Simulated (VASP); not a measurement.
A run of VASP 6.6.1 is set up as follows.

File POSCAR:

```
CoO
1.0
    0.0000000000      2.1237773250      2.1237773250
    2.1237773250      0.0000000000      2.1237773250
    2.1237773250      2.1237773250      0.0000000000
Co O
1 1
Direct
    0.0000000000      0.0000000000      0.0000000000
    0.5000000000      0.5000000000      0.5000000000
```

INCAR.step1

```
PREC = Accurate
ENCUT = 520
EDIFF = 1E-7
ISMEAR = -1
SIGMA = 0.08
LREAL = F
LASPH = T
NELM = 150
ALGO = Normal
ISIF = 2
LWAVE = F
LCHARG = T
ISPIN = 2
MAGMOM = 2 0
LMAXMIX = 4
GGA = PE
NBANDS = 18
```

KPOINTS.step1

```
Automatic mesh
0
Gamma
  13 13 13
```

File INCAR.step2:

```
PREC = Accurate
ENCUT = 520
EDIFF = 1E-7
ISMEAR = -5
SIGMA = 0.08
LREAL = F
LASPH = T
NELM = 150
ALGO = Normal
ISIF = 2
LWAVE = F
LCHARG = F
ISPIN = 2
MAGMOM = 2 0
LORBIT = 11
LMAXMIX = 4
GGA = PE
NBANDS = 18
NEDOS = 1001
ICHARG = 11
```

The input KPOINTS.step2:

```
Automatic mesh
0
Gamma
  20 20 20
```

Potentials or basis: VASP PAW PBE potentials, release 64 (Co, O).

The run is started by

```bash
$ cat potpaw_PBE.64/Co/POTCAR potpaw_PBE.64/O/POTCAR > POTCAR
$ cp INCAR.step1 INCAR
$ cp KPOINTS.step1 KPOINTS
$ mpirun -np 1 vasp_std > vasp.out
$ cp INCAR.step2 INCAR
$ cp KPOINTS.step2 KPOINTS
$ mpirun -np 1 vasp_std > vasp.out
```

(1) What does it give for the net moment?

(2) Predict the site moments.

## Answers

(1) 2.84 μB per cell.

(2) Co +2.56; O +0.29 μB.

Caveat: a cell with one magnetic atom can't hold antiferromagnetic order, which such compounds often take.

Timing: the VASP run behind this (2 atoms in its input) took 89 s (wall time) on one MPI rank of Intel Xeon Platinum 8375C (Ice Lake). The host was shared with other jobs.
